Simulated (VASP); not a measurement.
A run of VASP 6.6.1:

INCAR

```
ALGO     = Normal         # electronic algorithm
EDIFF    = 1E-6           # SCF threshold, eV
ENCUT    = 520            # plane-wave cutoff, eV
GGA      = PE             # functional
ISIF     = 2              # what is computed and relaxed
ISMEAR   = 0              # smearing method
LASPH    = True           # aspherical terms in the spheres
LCHARG   = False          # write CHGCAR
LREAL    = False          # projectors in reciprocal space
LWAVE    = False          # write WAVECAR
NBANDS   = 27             # bands
NELM     = 80             # most SCF steps
PREC     = Accurate       # precision mode
SIGMA    = 0.15           # smearing width, eV
```

File KPOINTS:

```
k-points
0
Gamma
  18 18 6
```

POSCAR

```
Ta3N
1.0
    3.0217748255      0.0000000000      0.0000000000
   -1.5108874128      2.6169337634      0.0000000000
    0.0000000000      0.0000000000      7.5575881873
Ta N
3 1
Direct
   -0.0275808510     -0.0137904255      0.4864962107
    0.3057524823      0.6528762411      0.1600912654
    0.6390858156      0.3195429078      0.8129011560
    0.0000000000      0.0000000000      0.0000000000
```

Potentials or basis: VASP PAW PBE potentials, release 64 (Ta_pv, N).

Run with:

```bash
$ cat potpaw_PBE.64/Ta_pv/POTCAR potpaw_PBE.64/N/POTCAR > POTCAR
$ mpirun -np 1 vasp_std > vasp.out
```

Hardware: 1 thread of Intel(R) Xeon(R) Platinum 8488C (Sapphire Rapids), on a shared host.

Question: How long does it take, and how much memory?

Answer: It took 10 min on 1 thread of Intel(R) Xeon(R) Platinum 8488C (Sapphire Rapids), with other jobs on the host, peak memory 0.72 GiB. Counts: scf iterations 15, k points 524.
